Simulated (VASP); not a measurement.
# RbBr (Pm-3m) in VASP: notebook

Aim: see how the results for RbBr move with the level of theory and the settings. Levels: r2SCAN, PBE0. Tasks: single point.

Everything below comes from runs of VASP 6.6.1. Logs are shortened: lines on timing, memory, paths and dates and some standing lists are left out, and cuts for length are marked.

## (1) The cell of the first run

The structure is cubic, space group Pm-3m (No. 221). Conventional cell: a = 4.126 Å, b = 4.126 Å, c = 4.126 Å, α = 90.00°, β = 90.00°, γ = 90.00°. Rb (site symmetry m-3m) has 8 Br at 3.57 Å and 6 Rb at 4.13 Å within 4.7 Å. Within 4.7 Å of Br (site symmetry m-3m) lie 8 Rb at 3.57 Å and 6 Br at 4.13 Å.

## (2) Single point, r2SCAN

Contents of POSCAR:

```
RbBr
1.0
    4.1260800000      0.0000000000      0.0000000000
    0.0000000000      4.1260800000      0.0000000000
    0.0000000000      0.0000000000      4.1260800000
Rb Br
1 1
Direct
    0.0000000000      0.0000000000      0.0000000000
    0.5000000000      0.5000000000      0.5000000000
```

Contents of INCAR.step1:

```
SYSTEM = RbBr
PREC     = Accurate       ! precision mode
ENCUT    = 550            ! plane-wave cutoff, eV
ISMEAR   = -1             ! smearing method
SIGMA    = 0.1            ! smearing width, eV
LREAL    = .FALSE.        ! projectors in reciprocal space
LASPH    = .TRUE.         ! aspherical terms in the spheres
NELM     = 120            ! most SCF steps
NBANDS   = 15             ! bands
GGA      = PE             ! functional
ALGO     = Normal         ! electronic algorithm
EDIFF    = 1E-5           ! SCF threshold, eV
LWAVE    = .TRUE.         ! write WAVECAR
LCHARG   = .FALSE.        ! write CHGCAR
GGA_COMPAT= .FALSE.
```

Contents of INCAR.step2:

```
SYSTEM = RbBr
PREC     = Accurate       ! precision mode
ENCUT    = 550            ! plane-wave cutoff, eV
EDIFF    = 1E-6           ! SCF threshold, eV
ISMEAR   = -1             ! smearing method
SIGMA    = 0.1            ! smearing width, eV
LREAL    = .FALSE.        ! projectors in reciprocal space
LASPH    = .TRUE.         ! aspherical terms in the spheres
NELM     = 120            ! most SCF steps
ALGO     = Normal         ! electronic algorithm
ISIF     = 2              ! what is computed and relaxed
LWAVE    = .FALSE.        ! write WAVECAR
LCHARG   = .TRUE.         ! write CHGCAR
METAGGA  = R2SCAN         ! meta-GGA
LMIXTAU  = .TRUE.       
LELF     = .TRUE.         ! ELF
LVHAR    = .TRUE.       
NBANDS   = 15             ! bands
ISTART   = 1            
GGA_COMPAT= .FALSE.
```

Contents of KPOINTS:

```
regular mesh
0
G
  3 3 3
  0 0 0
```

Potentials or basis: VASP PAW PBE potentials, release 64 (Rb_sv, Br).

Started as:

```
$ cat potpaw_PBE.64/Rb_sv/POTCAR potpaw_PBE.64/Br/POTCAR > POTCAR
$ cp INCAR.step1 INCAR
$ mpirun -np 1 vasp_std > vasp.out
$ cp INCAR.step2 INCAR
$ mpirun -np 1 vasp_std > vasp.out
```

OUTCAR:

```text
SYSTEM = RbBr
   PREC = Accurate
   ENCUT = 550
   EDIFF = 1E-6
   ISMEAR = -1
   LREAL = .FALSE.
   LASPH = .TRUE.
   NELM = 120
   ISIF = 2
   METAGGA = R2SCAN
   ISTART = 1

 ion  position               nearest neighbor table
   1  0.000  0.000  0.000-   2 3.57   2 3.57   2 3.57   2 3.57   2 3.57   2 3.57   2 3.57   2 3.57

   2  0.500  0.500  0.500-   1 3.57   1 3.57   1 3.57   1 3.57   1 3.57   1 3.57   1 3.57   1 3.57

  LATTYP: Found a simple cubic cell.
 ALAT       =     4.1260800000

  Lattice vectors:

 A1 = (   4.1260800000,   0.0000000000,   0.0000000000)
 A2 = (   0.0000000000,   4.1260800000,   0.0000000000)
 A3 = (   0.0000000000,   0.0000000000,   4.1260800000)

Analysis of symmetry for initial positions (statically):
=====================================================================
 Subroutine PRICEL returns:
 Original cell was already a primitive cell.

 Routine SETGRP: Setting up the symmetry group for a
 simple cubic supercell.

 Subroutine GETGRP returns: Found 48 space group operations
 (whereof 48 operations were pure point group operations)
 out of a pool of 48 trial point group operations.

The static configuration has the point symmetry O_h .

Analysis of symmetry for dynamics (positions and initial velocities):
=====================================================================
 Subroutine PRICEL returns:
 Original cell was already a primitive cell.

 Routine SETGRP: Setting up the symmetry group for a
 simple cubic supercell.

 Subroutine GETGRP returns: Found 48 space group operations
 (whereof 48 operations were pure point group operations)
 out of a pool of 48 trial point group operations.

The dynamic configuration has the point symmetry O_h .

 Subroutine INISYM returns: Found 48 space group operations
 (whereof 48 operations are pure point group operations),
 and found     1 'primitive' translations

----------------------------------------------------------------------------------------

                                     Primitive cell

  volume of cell :      70.2446

  direct lattice vectors                    reciprocal lattice vectors
     4.126080000  0.000000000  0.000000000     0.242360788  0.000000000  0.000000000
     0.000000000  4.126080000  0.000000000     0.000000000  0.242360788  0.000000000
     0.000000000  0.000000000  4.126080000     0.000000000  0.000000000  0.242360788

  length of vectors
     4.126080000  4.126080000  4.126080000     0.242360788  0.242360788  0.242360788

  position of ions in fractional coordinates (direct lattice)
     0.000000000  0.000000000  0.000000000
     0.500000000  0.500000000  0.500000000

  ion indices of the primitive-cell ions
   primitive index   ion index
                 1           1
                 2           2

----------------------------------------------------------------------------------------

 KPOINTS: regular mesh

Automatic generation of k-mesh.
 Grid dimensions read from file:
 generate k-points for:    3    3    3

 Generating k-lattice:

  Cartesian coordinates                     Fractional coordinates (reciprocal lattice)
     0.080786929  0.000000000  0.000000000     0.333333333  0.000000000  0.000000000
     0.000000000  0.080786929  0.000000000     0.000000000  0.333333333  0.000000000
     0.000000000  0.000000000  0.080786929     0.000000000  0.000000000  0.333333333

  Length of vectors
     0.080786929  0.080786929  0.080786929

  Shift w.r.t. Gamma in fractional coordinates (k-lattice)
     0.000000000  0.000000000  0.000000000

 Subroutine IBZKPT returns following result:
 ===========================================

 Found      4 irreducible k-points:

 Following reciprocal coordinates:
            Coordinates               Weight
  0.000000  0.000000  0.000000      1.000000
  0.333333  0.000000  0.000000      6.000000
  0.333333  0.333333  0.000000     12.000000
  0.333333  0.333333  0.333333      8.000000
   k-points           NKPTS =      4   k-points in BZ     NKDIM =      4   number of bands    NBANDS=     15
   number of dos      NEDOS =    301   number of ions     NIONS =      2
   total plane-waves  NPLWV =  32768
   dimension x,y,z NGX =    32 NGY =   32 NGZ =   32
   dimension x,y,z NGXF=    64 NGYF=   64 NGZF=   64
   ions per type =               1   1
   NGX,Y,Z   is equivalent  to a cutoff of  12.89, 12.89, 12.89 a.u.
   NGXF,Y,Z  is equivalent  to a cutoff of  25.79, 25.79, 25.79 a.u.
 SYSTEM =  RbBr
   PREC   = accura    normal or accurate (medium, high low for compatibility)
   ISTART =      1    job   : 0-new  1-cont  2-samecut
   ICHARG =      0    charge: 1-file 2-atom 10-const
   ISPIN  =      1    spin polarized calculation?
   LNONCOLLINEAR =      F non collinear calculations
   LSORBIT =      F    spin-orbit coupling
   LASPH  =      T    aspherical Exc in radial PAW
   ENCUT  =  550.0 eV  40.42 Ry    6.36 a.u.   7.89  7.89  7.89*2*pi/ulx,y,z
   NELM   =    120;   NELMIN=  2; NELMDL=  0     # of ELM steps
   EDIFF  = 0.1E-05   stopping-criterion for ELM
   LREAL  =      F    real-space projection
   EDIFFG = 0.1E-04   stopping-criterion for IOM
   NSW    =      0    number of steps for IOM
   IBRION =     -1    ionic relax: 0-MD 1-quasi-New 2-CG
   NFREE  =      0    steps in history (QN), initial steepest desc. (CG)
   ISIF   =      2    stress and relaxation
   ISYM   =      2    0-nonsym 1-usesym 2-fastsym
   POTIM  = 0.5000    time-step for ionic-motion
   TEBEG  =    0.0;   TEEND  =   0.0 temperature during run
   PSTRESS=    0.0 pullay stress
   NELECT =      16.0000    total number of electrons
   NUPDOWN=      -1.0000    fix difference up-down
   EMIN   =  10.00;   EMAX   =-10.00  energy-range for DOS
   EFERMI =   0.00;   METHOD = LEGACY
   ISMEAR =    -1;   SIGMA  =   0.10  broadening in eV -4-tet -1-fermi 0-gaus
   EFERMI_NEDOS =   21; number of points for ismear=-14 and -15
   IALGO  =     38    algorithm
   IMIX   =      4    mixing-type and parameters
     AMIX     =   0.40;   BMIX     =  1.00
     AMIX_MAG =   1.60;   BMIX_MAG =  1.00
  volume/ion in A,a.u.               =      35.12       237.02
  Fermi-wavevector in a.u.,A,eV,Ry     =   0.999794  1.889337 13.600220  0.999588
  Thomas-Fermi vector in A             =   2.132108
   LORBIT       =      0    0 simple, 1 ext, 2 COOP (PROOUT), +10 PAW based schemes
   METAGGA = R2SCAN    functional components
   LHFCALC =     F    Hartree Fock is set to
   AEXX    =    0.0000 exact exchange contribution
   IVDW    =     0    specifies the selected vdW correction
   LEPSILON=     F    determine dielectric tensor
   LRPA    =     F    only Hartree local field effects (RPA)
 non-spin polarized calculation
  energy-cutoff  :      550.00
  volume of cell :       70.24
 maximum number of plane-waves:      2103
 NGX is ok and might be reduce to    32

 number of electron      16.0000002 magnetization

 Free energy of the ion-electron system (eV)
  ---------------------------------------------------
  ext. energy  EPLUGINS =         0.00000000
  ---------------------------------------------------
  free energy    TOTEN  =       -31.09331015 eV

  energy without entropy =      -31.09331015  energy(sigma->0) =      -31.09331015

 E-fermi :   1.1995     XC(G=0):  -8.3225

 val. band max:       -1.1324687886   @ k =   0.3333   0.3333   0.0000
 cond. band min:       3.7852159906   @ k =   0.0000   0.0000   0.0000
 fundamental gap:      4.9176847792
 Fermi energy:         1.1994686931

 k-point     1 :       0.0000    0.0000    0.0000
  band No.  band energies     occupation
      1     -26.9443      2.00000
      2     -14.0892      2.00000
      3     -10.3812      2.00000
      4     -10.3812      2.00000
      5     -10.3812      2.00000
      6      -1.1905      2.00000
      7      -1.1905      2.00000
      8      -1.1905      2.00000
      9       3.7852      0.00000
     10       5.0678      0.00000
     11       5.0678      0.00000
     12       9.6708      0.00000
     13       9.6708      0.00000
     14       9.6708      0.00000
     15      12.3443      0.00000

 k-point     2 :       0.3333    0.0000    0.0000
  band No.  band energies     occupation
      1     -26.9286      2.00000
      2     -14.0837      2.00000
      3     -10.4764      2.00000
      4     -10.3458      2.00000
      5     -10.3458      2.00000
      6      -2.4252      2.00000
      7      -1.2419      2.00000
      8      -1.2419      2.00000
      9       5.7565      0.00000
     10       5.8773      0.00000
     11       6.9412      0.00000
     12       9.2704      0.00000
     13       9.4667      0.00000
     14       9.4667      0.00000
     15      10.2363      0.00000

 k-point     3 :       0.3333    0.3333    0.0000
  band No.  band energies     occupation
      1     -26.9140      2.00000
      2     -13.9777      2.00000
      3     -10.6122      2.00000
      4     -10.5247      2.00000
      5     -10.3188      2.00000
      6      -2.1685      2.00000
      7      -1.9244      2.00000
      8      -1.1325      2.00000
      9       5.5152      0.00000
     10       6.1782      0.00000
     11       7.9998      0.00000
     12       8.3970      0.00000
     13       8.6652      0.00000
     14       9.0127      0.00000
     15      10.6780      0.00000

 k-point     4 :       0.3333    0.3333    0.3333
  band No.  band energies     occupation
      1     -26.9001      2.00000
      2     -13.8764      2.00000
      3     -10.5564      2.00000
      4     -10.5564      2.00000
      5     -10.5459      2.00000
      6      -2.0820      2.00000
      7      -2.0820      2.00000
      8      -1.9760      2.00000
      9       6.7632      0.00000
     10       7.3851      0.00000
     11       7.3851      0.00000
     12       7.9193      0.00000
     13       8.8327      0.00000
     14       8.8327      0.00000
     15      12.3118      0.00000

------------------------ aborting loop because EDIFF is reached ----------------------------------------

  FORCE on cell =-STRESS in cart. coord.  units (eV):
  Direction    XX          YY          ZZ          XY          YZ          ZX
  --------------------------------------------------------------------------------------
  -------------------------------------------------------------------------------------
  Total        0.0721898      0.0721898      0.0721898     -0.0000000      0.0000000     -0.0000000
  in kB        1.6465457      1.6465457      1.6465457     -0.0000000      0.0000000     -0.0000000
  external PRESSURE =       1.6465457 kB  Pullay stress =       0.0000000 kB

 VOLUME and BASIS-vectors are now :
 -----------------------------------------------------------------------------
  energy-cutoff  :      550.00
  volume of cell :       70.24
      direct lattice vectors                 reciprocal lattice vectors
     4.126080000  0.000000000  0.000000000     0.242360788  0.000000000  0.000000000
     0.000000000  4.126080000  0.000000000     0.000000000  0.242360788  0.000000000
     0.000000000  0.000000000  4.126080000     0.000000000  0.000000000  0.242360788

 POSITION                                       TOTAL-FORCE (eV/Angst)
 -----------------------------------------------------------------------------------
      0.00000      0.00000      0.00000         0.000000      0.000000      0.000000
      2.06304      2.06304      2.06304         0.000000      0.000000      0.000000
 -----------------------------------------------------------------------------------
    total drift:                                0.000000      0.000000     -0.000000

  FREE ENERGIE OF THE ION-ELECTRON SYSTEM (eV)
  ---------------------------------------------------
  free  energy   TOTEN  =       -31.0933101484 eV

  energy  without entropy=      -31.0933101481  energy(sigma->0) =      -31.09331015
```

Wall time 36 s (1 thread of Intel Xeon 8259CL, shared host); peak memory 0.15 GiB.

What came out:

```yaml
Free_energy: -31.0933 eV
Pressure: 0.2 GPa
Band_gap_on_the_k_mesh: 4.92 eV (least direct gap 4.98 eV)
```

Caveat: the k points lie up to 0.51 Å⁻¹ apart; the PAW data sets were made with another functional, which shifts forces and pressure a little; an odd mesh through Γ misses points on the zone boundary, where band edges can lie.

## (3) Single point, r2SCAN

POSCAR is that of step 2.

Contents of INCAR.step1:

```
PREC = Accurate
ENCUT = 550
ISMEAR = -1
SIGMA = 0.1
LREAL = False
LASPH = True
NELM = 120
NBANDS = 15
GGA = PE
ALGO = Normal
EDIFF = 1E-5
LWAVE = True
LCHARG = False
GGA_COMPAT = False
```

Contents of INCAR.step2:

```
PREC = Accurate
ENCUT = 550
EDIFF = 1E-6
ISMEAR = -1
SIGMA = 0.1
LREAL = False
LASPH = True
NELM = 120
ALGO = Normal
ISIF = 2
LWAVE = False
LCHARG = True
METAGGA = R2SCAN
LMIXTAU = True
LELF = True
LVHAR = True
NBANDS = 15
ISTART = 1
GGA_COMPAT = False
```

Contents of KPOINTS:

```
Automatic mesh
0
Gamma
  3 3 3
```

Potentials or basis: VASP PAW PBE potentials, release 64 (Rb_sv, Br).

Started as:

```
$ cat potpaw_PBE.64/Rb_sv/POTCAR potpaw_PBE.64/Br/POTCAR > POTCAR
$ cp INCAR.step1 INCAR
$ mpirun -np 1 vasp_std > vasp.out
$ cp INCAR.step2 INCAR
$ mpirun -np 1 vasp_std > vasp.out
```

It took 32 s on 1 thread of Intel Xeon 8259CL, shared host; peak memory 0.15 GiB.

The run converged. Its results:

* Free energy: -31.0933 eV
* Pressure: 0.2 GPa
* Band gap on the k mesh: 4.92 eV (least direct gap 4.98 eV)

Levels at points of the mesh, in eV from the valence-band top:
| k point | band 6 | band 7 | band 8 | band 9 | band 10 | band 11 |
| --- | --- | --- | --- | --- | --- | --- |
| (0.00, 0.00, 0.00) | -0.06 | -0.06 | -0.06 | 4.92 | 6.20 | 6.20 |

Caveat: the k points lie up to 0.51 Å⁻¹ apart; the PAW data sets were made with another functional, which shifts forces and pressure a little; an odd mesh through Γ misses points on the zone boundary, where band edges can lie.

## (4) Single point, PBE0

POSCAR is that of step 3.

Contents of INCAR.step1:

```
PREC     = Accurate       # precision mode
ENCUT    = 400            # plane-wave cutoff, eV
EDIFF    = 1E-5           # SCF threshold, eV
ISMEAR   = -1             # smearing method
SIGMA    = 0.1            # smearing width, eV
LREAL    = False          # projectors in reciprocal space
LASPH    = True           # aspherical terms in the spheres
NELM     = 120            # most SCF steps
ALGO     = Normal         # electronic algorithm
ISIF     = 2              # what is computed and relaxed
LWAVE    = True           # write WAVECAR
LCHARG   = False          # write CHGCAR
NBANDS   = 15             # bands
GGA      = PE             # functional
GGA_COMPAT= False
```

Contents of INCAR.step2:

```
PREC     = Accurate       # precision mode
ENCUT    = 400            # plane-wave cutoff, eV
EDIFF    = 1E-6           # SCF threshold, eV
ISMEAR   = -1             # smearing method
SIGMA    = 0.1            # smearing width, eV
LREAL    = False          # projectors in reciprocal space
LASPH    = True           # aspherical terms in the spheres
NELM     = 120            # most SCF steps
ALGO     = Normal         # electronic algorithm
ISIF     = 2              # what is computed and relaxed
LWAVE    = False          # write WAVECAR
LCHARG   = False          # write CHGCAR
GGA      = PE             # functional
LHFCALC  = True           # exact exchange
AEXX     = 0.25           # exact-exchange fraction
PRECFOCK = Normal       
NBANDS   = 15             # bands
ISTART   = 1            
GGA_COMPAT= False
```

Contents of KPOINTS:

```
regular mesh
0
Gamma
  3 3 3
```

Started as:

```
$ cat potpaw_PBE.64/Rb_sv/POTCAR potpaw_PBE.64/Br/POTCAR > POTCAR
$ cp INCAR.step1 INCAR
$ mpirun -np 1 vasp_std > vasp.out
$ cp INCAR.step2 INCAR
$ mpirun -np 1 vasp_std > vasp.out
```

It took 85 s on 1 thread of Intel Xeon 8259CL, shared host; peak memory 0.14 GiB.

The run converged. Its results:

```
Free energy            : -7.5087 eV
Pressure               : 0.4 GPa
Band gap on the k mesh : 6.11 eV (least direct gap 6.18 eV)
```

Levels at points of the mesh, in eV from the valence-band top:
| k point | band 4 | band 5 | band 6 | band 7 | band 8 | band 9 | band 10 | band 11 | band 12 | band 13 |
| --- | --- | --- | --- | --- | --- | --- | --- | --- | --- | --- |
| (0.00, 0.00, 0.00) | -9.56 | -9.56 | -0.06 | -0.06 | -0.06 | 6.11 | 7.62 | 7.62 | 12.29 | 12.29 |

Caveat: the k points lie up to 0.51 Å⁻¹ apart; the PAW data sets were made with another functional, which shifts forces and pressure a little; an odd mesh through Γ misses points on the zone boundary, where band edges can lie.
